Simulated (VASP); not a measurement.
Sr4Bi:

```
Sr Bi
1.0
     5.71873    0.00000    0.00000
     0.00000    5.71873    0.00000
     0.00000    0.00000    5.71873
Sr Bi
4 1
Direct
  0.50000 0.00000 0.00000
  0.00000 0.50000 0.00000
  0.00000 0.00000 0.50000
  0.00000 0.00000 0.00000
  0.50000 0.50000 0.50000
```

The cell was generated, and may not be a known phase.

- Program: VASP 6.6.1
- Task: relaxation of cell and atoms
- Functional: PBE
- Potentials or basis: VASP PAW PBE potentials, release 64 (Sr_sv, Bi_d)
- Cutoff: 500 eV
- k mesh: 3 × 3 × 3
- Occupations: gaussian, width 0.2 eV
- Spin: no spin polarisation

At the start: pressure 4.5 GPa; volume 37.40 Å³/atom.

Task: Where does the relaxation end?

Result: Over 5 steps the energy falls by 195.1 meV/atom and the volume is 57.77 Å³/atom (+54.4 %); space group Pm-3m (No. 221, to 0.1 Å) before and after.

The path:
| step | energy change (eV) | largest force (eV/Å) | pressure (GPa) | volume (Å³) |
| --- | --- | --- | --- | --- |
| 1 | 0.0000 | 0.0000 | 4.52 | 187.02 |
| 2 | -0.5902 | 0.0000 | 2.13 | 217.06 |
| 3 | -0.9199 | 0.0000 | 0.65 | 257.58 |
| 4 | -0.7752 | 0.0000 | -0.87 | 353.14 |
| 5 | -0.9757 | 0.0000 | -0.04 | 288.86 |

Final structure:
```
CELL_PARAMETERS angstrom
6.61039 0.00000 0.00000
0.00000 6.61039 0.00000
0.00000 0.00000 6.61039
ATOMIC_POSITIONS crystal
Sr 0.50000 0.00000 0.00000
Sr 0.00000 0.50000 0.00000
Sr 0.00000 0.00000 0.50000
Sr 0.00000 0.00000 0.00000
Bi 0.50000 0.50000 0.50000
```

Caveat: the k points lie up to 0.32 Å⁻¹ apart in the final cell, too coarse for converged energies and pressures of a metal; the volume moved by over 15 % at a fixed basis, so the end points are rough.

The PBE cell relaxation behind this (5 atoms in its input) needed 4.3 min on one MPI rank of Intel Xeon 8481C. Command: `mpirun -np 1 vasp_std > vasp.out`. The host was shared with other jobs, which can slow a run.
